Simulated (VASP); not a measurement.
Input of a VASP 6.6.1 run:

File INCAR:

```
  PREC = Accurate
  ENCUT = 400
  EDIFF = 1E-6
  ISMEAR = 0
  SIGMA = 0.05
  LREAL = False
  LASPH = True
  NELM = 120
  ALGO = Normal
  ISIF = 2
  LWAVE = False
  LCHARG = True
  LDIPOL = True
  IDIPOL = 3
  DIPOL = 0.5 0.5 0.387
  GGA = PE
  IVDW = 12
  LELF = True
  LVHAR = True
  LVACPOTAV = True
  NBANDS = 26
  GGA_COMPAT = False
  NELMDL = -8
```

Contents of KPOINTS:

```
Automatic mesh
0
Gamma
  6 6 1
```

The input POSCAR:

```
InSb
1.0
    4.6453220953      0.0000000000      0.0000000000
   -2.3226610477      4.0229669433      0.0000000000
    0.0000000000      0.0000000000     19.0491157136
In Sb
2 2
Direct
    0.3333333333      0.6666666667      0.2768925307
    0.7777777778      0.5555555556      0.5380362988
    0.6666666667      0.3333333333      0.2362314381
    0.4444444444      0.8888888889      0.4973752062
```

Potentials or basis: VASP PAW PBE potentials, release 64 (In_d, Sb).

Command:

```sh
$ cat potpaw_PBE.64/In_d/POTCAR potpaw_PBE.64/Sb/POTCAR > POTCAR
$ mpirun -np 1 vasp_std > vasp.out
```

(1) Estimate the largest force.

(2) What does it give for the dispersion energy per atom?

## Answers

(1) 0.192 eV/Å.

(2) -0.183 eV.

Caveat: the cell differs from its parent crystal (layers slid over each other).

The PBE+D3(BJ) single point behind this (4 atoms in its input) took 2.3 min (wall time) on one MPI rank of Intel Xeon (Emerald Rapids). The host was shared with other jobs, which can slow a run.
